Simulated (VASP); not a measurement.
# LuPt2 (P1) in VASP: single point with PBE

Aim: the single point of LuPt2 with PBE.

Program: VASP 6.6.1. These are calculated values, not measurements. Logs are shortened: lines on timing, memory, paths and dates and some standing lists are left out, and cuts for length are marked.

### Step 1. The cell of the first run

The typed cell holds 3 atoms: a = 4.242 Å, b = 4.144 Å, c = 4.258 Å, α = 58.94°, β = 58.67°, γ = 61.26°.

### Step 2. Single point, PBE

INCAR

```
PREC     = Accurate       # precision mode
ENCUT    = 600            # plane-wave cutoff, eV
EDIFF    = 1E-6           # SCF threshold, eV
ISMEAR   = -1             # smearing method
SIGMA    = 0.15           # smearing width, eV
LREAL    = False          # projectors in reciprocal space
LASPH    = True           # aspherical terms in the spheres
NELM     = 120            # most SCF steps
ALGO     = Normal         # electronic algorithm
ISIF     = 2              # what is computed and relaxed
LWAVE    = False          # write WAVECAR
LCHARG   = False          # write CHGCAR
GGA      = PE             # functional
NBANDS   = 30             # bands
GGA_COMPAT= False
```

KPOINTS

```
Automatic mesh
0
Gamma
  2 2 2
  0.5 0.5 0.5
```

POSCAR

```
LuPt2
1.0
   -3.0773840000     -0.0125250000      2.9189260000
   -0.0322090000      2.9856620000      2.8741920000
   -3.0339220000      2.9869340000      0.0309370000
Lu Pt
1 2
Direct
    0.8577360000      0.9247690000      0.7306890000
    1.1301400000      1.1748570000      0.9866470000
    1.6196010000      1.6901170000      1.4953200000
```

Potentials or basis: VASP PAW PBE potentials, release 64 (Lu, Pt).

Started as:

```
cat potpaw_PBE.64/Lu/POTCAR potpaw_PBE.64/Pt/POTCAR > POTCAR
mpirun -np 1 vasp_std > vasp.out
```

OUTCAR:

```text
PREC = Accurate
   ENCUT = 600
   EDIFF = 1E-6
   ISMEAR = -1
   LREAL = False
   LASPH = True
   NELM = 120
   ISIF = 2
   GGA = PE

 ion  position               nearest neighbor table
   1  0.858  0.925  0.731-   3 2.44   2 2.53   2 2.53   2 2.56   3 2.60   3 2.61   3 2.65   2 2.69

   2  0.130  0.175  0.987-   1 2.53   1 2.53   1 2.56   1 2.69   3 2.87   3 2.90   3 2.92   3 3.04
                             3 3.05   3 3.06
   3  0.620  0.690  0.495-   1 2.44   1 2.60   1 2.61   1 2.65   2 2.87   2 2.90   2 2.92   2 3.04
                             2 3.05   2 3.06

  LATTYP: Found a triclinic cell.
 ALAT       =     7.4092416376
 B/A-ratio  =     0.5746377782
 C/A-ratio  =     0.7777711466
 COS(alpha) =     0.0149430398
 COS(beta)  =     0.4079672034
 COS(gamma) =     0.8722821977

  Lattice vectors:

 A1 = (   6.1113060000,  -2.9744090000,  -2.9498630000)
 A2 = (   3.0339220000,  -2.9869340000,  -0.0309370000)
 A3 = (   0.0756710000,   0.0137970000,  -5.7621810000)

Analysis of symmetry for initial positions (statically):
=====================================================================
 Subroutine PRICEL returns:
 Original cell was already a primitive cell.

 Routine SETGRP: Setting up the symmetry group for a
 triclinic supercell.

 Subroutine GETGRP returns: Found  1 space group operations
 (whereof  1 operations were pure point group operations)
 out of a pool of  2 trial point group operations.

The static configuration has the point symmetry C_1 .

Analysis of symmetry for dynamics (positions and initial velocities):
=====================================================================
 Subroutine PRICEL returns:
 Original cell was already a primitive cell.

 Routine SETGRP: Setting up the symmetry group for a
 triclinic supercell.

 Subroutine GETGRP returns: Found  1 space group operations
 (whereof  1 operations were pure point group operations)
 out of a pool of  2 trial point group operations.

The dynamic configuration has the point symmetry C_1 .

 Subroutine INISYM returns: Found  1 space group operations
 (whereof  1 operations are pure point group operations),
 and found     1 'primitive' translations

----------------------------------------------------------------------------------------

                                     Primitive cell

  volume of cell :      52.4040

  direct lattice vectors                    reciprocal lattice vectors
    -3.077384000 -0.012525000  2.918926000    -0.162061329 -0.166382063  0.171018766
    -0.032209000  2.985662000  2.874192000     0.166381088  0.167174196  0.176130657
    -3.033922000  2.986934000  0.030937000    -0.166989799  0.166990774 -0.175338524

  length of vectors
     4.241530166  4.144417287  4.257630153     0.288434193  0.294366925  0.294134510

  position of ions in fractional coordinates (direct lattice)
     0.857736000  0.924769000  0.730689000
     0.130140000  0.174857000  0.986647000
     0.619601000  0.690117000  0.495320000

  ion indices of the primitive-cell ions
   primitive index   ion index
                 1           1
                 2           2
                 3           3

----------------------------------------------------------------------------------------

 KPOINTS: Automatic mesh

Automatic generation of k-mesh.
 Grid dimensions read from file:
 generate k-points for:    2    2    2

 Generating k-lattice:

  Cartesian coordinates                     Fractional coordinates (reciprocal lattice)
    -0.081030665 -0.083191031  0.085509383     0.500000000 -0.000000000 -0.000000000
     0.083190544  0.083587098  0.088065329     0.000000000  0.500000000 -0.000000000
    -0.083494900  0.083495387 -0.087669262     0.000000000  0.000000000  0.500000000

  Length of vectors
     0.144217096  0.147183462  0.147067255

  Shift w.r.t. Gamma in fractional coordinates (k-lattice)
     0.500000000  0.500000000  0.500000000

 Subroutine IBZKPT returns following result:
 ===========================================

 Found      4 irreducible k-points:

 Following reciprocal coordinates:
            Coordinates               Weight
  0.250000  0.250000  0.250000      2.000000
 -0.250000  0.250000  0.250000      2.000000
  0.250000 -0.250000  0.250000      2.000000
 -0.250000 -0.250000  0.250000      2.000000
   k-points           NKPTS =      4   k-points in BZ     NKDIM =      4   number of bands    NBANDS=     30
   number of dos      NEDOS =    301   number of ions     NIONS =      3
   total plane-waves  NPLWV =  46656
   dimension x,y,z NGX =    36 NGY =   36 NGZ =   36
   dimension x,y,z NGXF=    72 NGYF=   72 NGZF=   72
   ions per type =               1   2
   NGX,Y,Z   is equivalent  to a cutoff of  14.11, 14.44, 14.06 a.u.
   NGXF,Y,Z  is equivalent  to a cutoff of  28.22, 28.88, 28.11 a.u.
 SYSTEM =  unknown system
   PREC   = accura    normal or accurate (medium, high low for compatibility)
   ISTART =      0    job   : 0-new  1-cont  2-samecut
   ICHARG =      2    charge: 1-file 2-atom 10-const
   ISPIN  =      1    spin polarized calculation?
   LNONCOLLINEAR =      F non collinear calculations
   LSORBIT =      F    spin-orbit coupling
   LASPH  =      T    aspherical Exc in radial PAW
   ENCUT  =  600.0 eV  44.10 Ry    6.64 a.u.   8.47  8.28  8.50*2*pi/ulx,y,z
   NELM   =    120;   NELMIN=  2; NELMDL= -5     # of ELM steps
   EDIFF  = 0.1E-05   stopping-criterion for ELM
   LREAL  =      F    real-space projection
   EDIFFG = 0.1E-04   stopping-criterion for IOM
   NSW    =      0    number of steps for IOM
   IBRION =     -1    ionic relax: 0-MD 1-quasi-New 2-CG
   NFREE  =      0    steps in history (QN), initial steepest desc. (CG)
   ISIF   =      2    stress and relaxation
   ISYM   =      2    0-nonsym 1-usesym 2-fastsym
   POTIM  = 0.5000    time-step for ionic-motion
   TEBEG  =    0.0;   TEEND  =   0.0 temperature during run
   PSTRESS=    0.0 pullay stress
   NELECT =      45.0000    total number of electrons
   NUPDOWN=      -1.0000    fix difference up-down
   EMIN   =  10.00;   EMAX   =-10.00  energy-range for DOS
   EFERMI =   0.00;   METHOD = LEGACY
   ISMEAR =    -1;   SIGMA  =   0.15  broadening in eV -4-tet -1-fermi 0-gaus
   EFERMI_NEDOS =   21; number of points for ismear=-14 and -15
   IALGO  =     38    algorithm
   IMIX   =      4    mixing-type and parameters
     AMIX     =   0.40;   BMIX     =  1.00
     AMIX_MAG =   1.60;   BMIX_MAG =  1.00
  volume/ion in A,a.u.               =      17.47       117.88
  Fermi-wavevector in a.u.,A,eV,Ry     =   1.556053  2.940513 32.943789  2.421300
  Thomas-Fermi vector in A             =   2.659905
   LORBIT       =      0    0 simple, 1 ext, 2 COOP (PROOUT), +10 PAW based schemes
   GGA     = PE    functional components
   LHFCALC =     F    Hartree Fock is set to
   AEXX    =    0.0000 exact exchange contribution
   IVDW    =     0    specifies the selected vdW correction
   LEPSILON=     F    determine dielectric tensor
   LRPA    =     F    only Hartree local field effects (RPA)
 non-spin polarized calculation
  energy-cutoff  :      600.00
  volume of cell :       52.40
 maximum number of plane-waves:      1759
 NGX is ok and might be reduce to    36
   NGX = 17   NGY = 17   NGZ = 17

 number of electron      45.0000005 magnetization

 Free energy of the ion-electron system (eV)
  ---------------------------------------------------
  ext. energy  EPLUGINS =         0.00000000
  ---------------------------------------------------
  free energy    TOTEN  =       -17.05072137 eV

  energy without entropy =      -16.87666921  energy(sigma->0) =      -16.96369529

 E-fermi :   6.7041     XC(G=0): -12.6327

 val. band max:        6.6942386585   @ k =  -0.2500  -0.2500   0.2500
 cond. band min:       6.7610505135   @ k =  -0.2500   0.2500   0.2500
 fundamental gap:      0.0668118550
 Fermi energy:         6.7040872404

 k-point     1 :       0.2500    0.2500    0.2500
  band No.  band energies     occupation
      1     -47.5119      2.00000
      2     -18.5260      2.00000
      3     -18.4753      2.00000
      4     -18.4570      2.00000
      5       0.2735      2.00000
      6       2.0346      2.00000
[... 22 lines left out ...]
     29      16.7187      0.00000
     30      18.0433      0.00000

 k-point     2 :      -0.2500    0.2500    0.2500
  band No.  band energies     occupation
      1     -47.5081      2.00000
      2     -18.5322      2.00000
      3     -18.4954      2.00000
      4     -18.4452      2.00000
      5       1.9250      2.00000
      6       2.1119      2.00000
[... 22 lines left out ...]
     29      15.1116      0.00000
     30      15.4412      0.00000

 k-point     3 :       0.2500   -0.2500    0.2500
  band No.  band energies     occupation
      1     -47.5082      2.00000
      2     -18.5423      2.00000
      3     -18.4851      2.00000
      4     -18.4480      2.00000
      5       1.8536      2.00000
      6       2.1785      2.00000
[... 22 lines left out ...]
     29      15.1651      0.00000
     30      15.3411      0.00000

 k-point     4 :      -0.2500   -0.2500    0.2500
  band No.  band energies     occupation
      1     -47.5082      2.00000
      2     -18.5201      2.00000
      3     -18.4949      2.00000
      4     -18.4654      2.00000
      5       1.9484      2.00000
      6       2.2095      2.00000
[... 22 lines left out ...]
     29      14.7841      0.00000
     30      15.5310      0.00000

------------------------ aborting loop because EDIFF is reached ----------------------------------------

  FORCE on cell =-STRESS in cart. coord.  units (eV):
  Direction    XX          YY          ZZ          XY          YZ          ZX
  --------------------------------------------------------------------------------------
  -------------------------------------------------------------------------------------
  Total       12.8127480     12.3345167     12.4129807     -1.1345719      0.0815594     -0.7226677
  in kB      391.7317884    377.1105351    379.5094637    -34.6879447      2.4935638    -22.0945513
  external PRESSURE =     382.7839290 kB  Pullay stress =       0.0000000 kB

 VOLUME and BASIS-vectors are now :
 -----------------------------------------------------------------------------
  energy-cutoff  :      600.00
  volume of cell :       52.40
      direct lattice vectors                 reciprocal lattice vectors
    -3.077384000 -0.012525000  2.918926000    -0.162061329 -0.166382063  0.171018766
    -0.032209000  2.985662000  2.874192000     0.166381088  0.167174196  0.176130657
    -3.033922000  2.986934000  0.030937000    -0.166989799  0.166990774 -0.175338524

 POSITION                                       TOTAL-FORCE (eV/Angst)
 -----------------------------------------------------------------------------------
     -4.88622      4.93282      5.18424        -1.911237      1.201303      1.467959
     -3.39953      3.46748      0.91297         0.698729     -0.142482     -0.340773
     -3.43174      3.53218      3.80742         1.212509     -1.058821     -1.127186
 -----------------------------------------------------------------------------------
    total drift:                               -0.000447      0.000013      0.000332

  FREE ENERGIE OF THE ION-ELECTRON SYSTEM (eV)
  ---------------------------------------------------
  free  energy   TOTEN  =       -17.0507213653 eV

  energy  without entropy=      -16.8766692099  energy(sigma->0) =      -16.96369529
```

Wall time 20 s (1 thread of Intel Xeon 8481C, shared host); peak memory 0.22 GiB.

Results:

| Quantity | Value |
| --- | --- |
| Free energy | -17.0507 eV |
| Pressure | 38.3 GPa |
| Largest force | 2.693 eV/Å |
| Band gap on the k mesh | zero (an odd number of electrons rules out a gap without spin polarisation) |

Forces in eV/Å, atoms in the order of the input:
```
Lu  -1.911  1.201  1.468
Pt   0.699 -0.142 -0.341
Pt   1.213 -1.059 -1.127
```

Caveat: the k points lie up to 0.92 Å⁻¹ apart, too coarse for converged energies and pressures of a metal; spin-orbit coupling is left out, which moves the levels of the heavy elements; forces of over 1 eV/Å act on the atoms, so gaps and moduli don't describe the material at rest.

The gap in the log of VASP goes by the Fermi energy; the results here count the filled bands.